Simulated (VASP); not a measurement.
# Sb (P-1) in VASP: further runs

The runs below take Sb through single point, with PBE-based screened hybrid with 25 % exact exchange, PBEsol-based screened hybrid with 25 % exact exchange, r2SCANh, HF, PBE0.

All numbers are computed with VASP 6.6.1; they aren't measurements. Logs are shortened: lines on timing, memory, paths and dates and some standing lists are left out, and cuts for length are marked.

## 1. The cell of the first run

The typed cell holds 1 atom: a = 3.459 Å, b = 3.554 Å, c = 3.342 Å, α = 58.62°, β = 55.56°, γ = 54.87°.

## 2. Single point, PBE-based screened hybrid with 25 % exact exchange

The input, POSCAR:

```
Sb
1.0
    0.1733647600      2.3885337500      2.4958692300
    2.4173055400      0.0646925500      2.6045414300
    2.3204533900      2.4003538000      0.1615447000
Sb
1
Direct
    0.0000000000      0.0000000000      0.0000000000
```

The input, INCAR.step1:

```
ALGO     = Normal         # electronic algorithm
EDIFF    = 1E-5           # SCF threshold, eV
ENCUT    = 520            # plane-wave cutoff, eV
GGA      = PE             # functional
ISIF     = 2              # what is computed and relaxed
ISMEAR   = -1             # smearing method
LASPH    = True           # aspherical terms in the spheres
LCHARG   = False          # write CHGCAR
LREAL    = False          # projectors in reciprocal space
LWAVE    = True           # write WAVECAR
NBANDS   = 8              # bands
NELM     = 100            # most SCF steps
PREC     = Accurate       # precision mode
SIGMA    = 0.05           # smearing width, eV
```

The input, INCAR.step2:

```
AEXX     = 0.25           # exact-exchange fraction
ALGO     = Normal         # electronic algorithm
EDIFF    = 1E-7           # SCF threshold, eV
ENCUT    = 520            # plane-wave cutoff, eV
GGA      = PE             # functional
HFSCREEN = 0.3            # screening, 1/A
ISIF     = 2              # what is computed and relaxed
ISMEAR   = -1             # smearing method
ISTART   = 1            
LASPH    = True           # aspherical terms in the spheres
LCHARG   = False          # write CHGCAR
LHFCALC  = True           # exact exchange
LREAL    = False          # projectors in reciprocal space
LWAVE    = False          # write WAVECAR
NBANDS   = 8              # bands
NELM     = 100            # most SCF steps
PREC     = Accurate       # precision mode
PRECFOCK = Normal       
SIGMA    = 0.05           # smearing width, eV
```

The input, KPOINTS:

```
k-points
0
Gamma
  5 5 5
```

Potentials or basis: VASP PAW PBE potentials, release 64 (Sb).

Command:

```bash
$ cat potpaw_PBE.64/Sb/POTCAR > POTCAR
$ cp INCAR.step1 INCAR
$ mpirun -np 1 vasp_std > vasp.out
$ cp INCAR.step2 INCAR
$ mpirun -np 1 vasp_std > vasp.out
```

OUTCAR:

```text
AEXX = 0.25
   EDIFF = 1E-7
   ENCUT = 520
   GGA = PE
   HFSCREEN = 0.3
   ISIF = 2
   ISMEAR = -1
   ISTART = 1
   LASPH = True
   LHFCALC = True
   LREAL = False
   NELM = 100
   PREC = Accurate
   PRECFOCK = Normal

 ion  position               nearest neighbor table
   1  0.000  0.000  0.000-

  Warning from LATTYP: Got some problem with cell dimensions!
  Tried to take original basis but could not verify dimensions!
  LATTYP: Found a triclinic cell.
 ALAT       =     3.4589755750
 B/A-ratio  =     0.9663262552
 C/A-ratio  =     0.9344475022
 COS(alpha) =     0.0327225582
 COS(beta)  =     0.4374087776
 COS(gamma) =     0.5655612418

  Lattice vectors:

 A1 = (   0.1733647600,   2.3885337500,   2.4958692300)
 A2 = (   2.3204533900,   2.4003538000,   0.1615447000)
 A3 = (  -2.2439407800,   2.3238412000,  -0.1086722000)

Analysis of symmetry for initial positions (statically):
=====================================================================
 Subroutine PRICEL returns:
 Original cell was already a primitive cell.

 Routine SETGRP: Setting up the symmetry group for a
 triclinic supercell.

 Subroutine GETGRP returns: Found  2 space group operations
 (whereof  2 operations were pure point group operations)
 out of a pool of  2 trial point group operations.

The static configuration has the point symmetry S_2 .

Analysis of symmetry for dynamics (positions and initial velocities):
=====================================================================
 Subroutine PRICEL returns:
 Original cell was already a primitive cell.

 Routine SETGRP: Setting up the symmetry group for a
 triclinic supercell.

 Subroutine GETGRP returns: Found  2 space group operations
 (whereof  2 operations were pure point group operations)
 out of a pool of  2 trial point group operations.

The dynamic configuration has the point symmetry S_2 .

 Subroutine INISYM returns: Found  2 space group operations
 (whereof  2 operations are pure point group operations),
 and found     1 'primitive' translations

----------------------------------------------------------------------------------------

                                     Primitive cell

  volume of cell :      26.5282

  direct lattice vectors                    reciprocal lattice vectors
     0.173364760  2.388533750  2.495869230    -0.235273108  0.213102125  0.213066631
     2.417305540  0.064692550  2.604541430     0.211288965 -0.217261020  0.193241382
     2.320453390  2.400353800  0.161544700     0.228420051  0.210407962 -0.217225526

  length of vectors
     3.458975575  3.554038162  3.342498914     0.382313144  0.359426778  0.378990975

  position of ions in fractional coordinates (direct lattice)
     0.000000000  0.000000000  0.000000000

  ion indices of the primitive-cell ions
   primitive index   ion index
                 1           1

----------------------------------------------------------------------------------------

 KPOINTS: k-points

Automatic generation of k-mesh.
 Grid dimensions read from file:
 generate k-points for:    5    5    5

 Generating k-lattice:

  Cartesian coordinates                     Fractional coordinates (reciprocal lattice)
    -0.047054622  0.042620425  0.042613326     0.200000000  0.000000000  0.000000000
     0.042257793 -0.043452204  0.038648276     0.000000000  0.200000000 -0.000000000
     0.045684010  0.042081592 -0.043445105    -0.000000000 -0.000000000  0.200000000

  Length of vectors
     0.076462629  0.071885356  0.075798195

  Shift w.r.t. Gamma in fractional coordinates (k-lattice)
     0.000000000  0.000000000  0.000000000

 Subroutine IBZKPT returns following result:
 ===========================================

 Found     63 irreducible k-points:

 Following reciprocal coordinates:
            Coordinates               Weight
  0.000000  0.000000  0.000000      1.000000
  0.200000  0.000000  0.000000      2.000000
  0.400000 -0.000000 -0.000000      2.000000
 -0.000000  0.200000  0.000000      2.000000
  0.200000  0.200000  0.000000      2.000000
  0.400000  0.200000  0.000000      2.000000
[... 16 lines left out ...]
 -0.200000  0.200000  0.200000      2.000000
  0.000000  0.400000  0.200000      2.000000
 [... further k-points ...]
   k-points           NKPTS =     63   k-points in BZ     NKDIM =    125   number of bands    NBANDS=      8
   number of dos      NEDOS =    301   number of ions     NIONS =      1
   total plane-waves  NPLWV =  21952
   dimension x,y,z NGX =    28 NGY =   28 NGZ =   28
   dimension x,y,z NGXF=    56 NGYF=   56 NGZF=   56
   ions per type =               1
   NGX,Y,Z   is equivalent  to a cutoff of  13.46, 13.10, 13.93 a.u.
   NGXF,Y,Z  is equivalent  to a cutoff of  26.91, 26.19, 27.85 a.u.
 SYSTEM =  unknown system
   PREC   = accura    normal or accurate (medium, high low for compatibility)
   ISTART =      1    job   : 0-new  1-cont  2-samecut
   ICHARG =      0    charge: 1-file 2-atom 10-const
   ISPIN  =      1    spin polarized calculation?
   LNONCOLLINEAR =      F non collinear calculations
   LSORBIT =      F    spin-orbit coupling
   LASPH  =      T    aspherical Exc in radial PAW
   ENCUT  =  520.0 eV  38.22 Ry    6.18 a.u.   6.43  6.61  6.21*2*pi/ulx,y,z
   NELM   =    100;   NELMIN=  2; NELMDL=  0     # of ELM steps
   EDIFF  = 0.1E-06   stopping-criterion for ELM
   LREAL  =      F    real-space projection
   EDIFFG = 0.1E-05   stopping-criterion for IOM
   NSW    =      0    number of steps for IOM
   IBRION =     -1    ionic relax: 0-MD 1-quasi-New 2-CG
   NFREE  =      0    steps in history (QN), initial steepest desc. (CG)
   ISIF   =      2    stress and relaxation
   ISYM   =      3    0-nonsym 1-usesym 2-fastsym
   POTIM  = 0.5000    time-step for ionic-motion
   TEBEG  =    0.0;   TEEND  =   0.0 temperature during run
   PSTRESS=    0.0 pullay stress
   NELECT =       5.0000    total number of electrons
   NUPDOWN=      -1.0000    fix difference up-down
   EMIN   =  10.00;   EMAX   =-10.00  energy-range for DOS
   EFERMI =   0.00;   METHOD = LEGACY
   ISMEAR =    -1;   SIGMA  =   0.05  broadening in eV -4-tet -1-fermi 0-gaus
   EFERMI_NEDOS =   21; number of points for ismear=-14 and -15
   IALGO  =     38    algorithm
   IMIX   =      1    mixing-type and parameters
     AMIX     =   0.40;   BMIX     =  1.00
     AMIX_MAG =   1.60;   BMIX_MAG =  1.00
  volume/ion in A,a.u.               =      26.53       179.02
  Fermi-wavevector in a.u.,A,eV,Ry     =   0.938633  1.773758 11.987156  0.881031
  Thomas-Fermi vector in A             =   2.065864
   LORBIT       =      0    0 simple, 1 ext, 2 COOP (PROOUT), +10 PAW based schemes
   GGA     = PE    functional components
   LHFCALC =     T    Hartree Fock is set to
   PRECFOCK=normal    Normal, Fast or Accurate (Low or Medium for compatibility)
   ENCUT4O =  -1.0   cutoff for four orbital integrals eV
   NKREDX  =     1    reduce k-point grid by
   NKREDY  =     1    reduce k-point grid by
   NKREDZ  =     1    reduce k-point grid by
   AEXX    =    0.2500 exact exchange contribution
   HFSCREEN=    0.3000 screening length (either q_TF or 0.3 A-1)
   HFSCREENC=   0.3000 screening length for correlation (either q_TF or 0.3 A-1)
   ENCUTFOCK=  -1.0 apply spherical cutoff to Coloumb kernel
   IVDW    =     0    specifies the selected vdW correction
   LEPSILON=     F    determine dielectric tensor
   LRPA    =     F    only Hartree local field effects (RPA)
 non-spin polarized calculation
  energy-cutoff  :      520.00
  volume of cell :       26.53
 maximum number of plane-waves:       725
 NGX is ok and might be reduce to    28

 number of electron       5.0000000 magnetization

 Free energy of the ion-electron system (eV)
  ---------------------------------------------------
  ext. energy  EPLUGINS =         0.00000000
  ---------------------------------------------------
  free energy    TOTEN  =        -4.46144842 eV

  energy without entropy =       -4.45544603  energy(sigma->0) =       -4.45844722

 E-fermi :   8.5468     XC(G=0):  -8.6898

 val. band max:        8.5177389780   @ k =   0.4000  -0.4000   0.4000
 cond. band min:       8.5810402933   @ k =  -0.2000   0.2000   0.4000
 fundamental gap:      0.0633013153
 Fermi energy:         8.5467750765

 k-point     1 :       0.0000    0.0000    0.0000
  band No.  band energies     occupation
      1      -5.7930      2.00000
      2      13.0939      0.00000
      3      14.4687      0.00000
      4      15.8341      0.00000
      5      17.5431      0.00000
      6      18.8318      0.00000
      7      20.2208      0.00000
      8      20.5189      0.00000

 k-point     2 :       0.2000    0.0000    0.0000
  band No.  band energies     occupation
      1      -4.8129      2.00000
      2      10.3903      0.00000
      3      12.5388      0.00000
      4      13.3521      0.00000
      5      17.2378      0.00000
      6      18.8116      0.00000
      7      19.8911      0.00000
      8      20.9239      0.00000

 k-point     3 :       0.4000   -0.0000   -0.0000
  band No.  band energies     occupation
      1      -1.9856      2.00000
      2       3.8872      2.00000
      3      11.5028      0.00000
      4      12.6322      0.00000
      5      16.2423      0.00000
      6      17.6599      0.00000
      7      18.8032      0.00000
      8      19.2908      0.00000

 k-point     4 :      -0.0000    0.2000    0.0000
  band No.  band energies     occupation
      1      -4.9532      2.00000
      2       8.9647      0.00047
      3      12.9127      0.00000
      4      14.7569      0.00000
      5      18.2854      0.00000
      6      18.7948      0.00000
      7      20.4713      0.00000
      8      21.0987      0.00000

 k-point     5 :       0.2000    0.2000    0.0000
  band No.  band energies     occupation
      1      -4.7019      2.00000
      2      10.6680      0.00000
      3      11.5997      0.00000
      4      12.4091      0.00000
      5      16.0811      0.00000
      6      16.9929      0.00000
      7      21.3403      0.00000
      8      22.4233      0.00000
[... 177 lines left out ...]
 k-point    22 :      -0.4000    0.2000    0.2000
  band No.  band energies     occupation
      1      -0.6072      2.00000
      2       3.4761      2.00000
      3       8.1540      1.99923
      4      10.7660      0.00000
      5      15.1047      0.00000
      6      18.7437      0.00000
      7      20.8821      0.00000
      8      22.8001      0.00000

 k-point    23 :      -0.2000    0.2000    0.2000
  band No.  band energies     occupation
      1      -2.0898      2.00000
      2       5.6889      2.00000
      3      10.1796      0.00000
      4      10.4891      0.00000
      5      14.9908      0.00000
      6      16.8778      0.00000
      7      20.2008      0.00000
      8      21.7884      0.00000

 k-point    24 :       0.0000    0.4000    0.2000
  band No.  band energies     occupation
      1      -2.5942      2.00000
      2       5.5561      2.00000
      3      10.2377      0.00000
      4      10.5735      0.00000
      5      15.2589      0.00000
      6      18.8085      0.00000
      7      21.5829      0.00000
      8      22.7488      0.00000

 [... further k-points ...]

------------------------ aborting loop because EDIFF is reached ----------------------------------------

  FORCE on cell =-STRESS in cart. coord.  units (eV):
  Direction    XX          YY          ZZ          XY          YZ          ZX
  --------------------------------------------------------------------------------------
  -------------------------------------------------------------------------------------
  Total       -0.1744148      0.0141093     -0.0789490     -0.2415596     -0.0791444      0.3034508
  in kB      -10.5338289      0.8521336     -4.7681468    -14.5890588     -4.7799492     18.3269957
  external PRESSURE =      -4.8166140 kB  Pullay stress =       0.0000000 kB

 VOLUME and BASIS-vectors are now :
 -----------------------------------------------------------------------------
  energy-cutoff  :      520.00
  volume of cell :       26.53
      direct lattice vectors                 reciprocal lattice vectors
     0.173364760  2.388533750  2.495869230    -0.235273108  0.213102125  0.213066631
     2.417305540  0.064692550  2.604541430     0.211288965 -0.217261020  0.193241382
     2.320453390  2.400353800  0.161544700     0.228420051  0.210407962 -0.217225526

 POSITION                                       TOTAL-FORCE (eV/Angst)
 -----------------------------------------------------------------------------------
      0.00000      0.00000      0.00000        -0.000000      0.000000      0.000000
 -----------------------------------------------------------------------------------
    total drift:                               -0.000000     -0.000000     -0.000000

  FREE ENERGIE OF THE ION-ELECTRON SYSTEM (eV)
  ---------------------------------------------------
  free  energy   TOTEN  =        -4.4614484175 eV

  energy  without entropy=       -4.4554460291  energy(sigma->0) =       -4.45844722
```

Run time: 18 min. Hardware: 1 thread of Intel Xeon Platinum 8259CL at 2.50GHz (Skylake/Cascade Lake), shared host; peak memory 0.27 GiB.

Results:

| Property | Result |
| --- | --- |
| Free energy | -4.4614 eV |
| Pressure | -0.5 GPa |
| Band gap on the k mesh | zero (an odd number of electrons rules out a gap without spin polarisation) |

Caveat: the k points lie up to 0.48 Å⁻¹ apart, too coarse for converged energies and pressures of a metal; the PAW data sets were made with another functional, which shifts forces and pressure a little; spin-orbit coupling is left out, which moves the levels of the heavy elements; an odd number of electrons without spin polarisation forces a metal; a magnetic or distorted state may lie lower.

[end of part 1 of 2]

The gap in the log of VASP goes by the Fermi energy; the results here count the filled bands.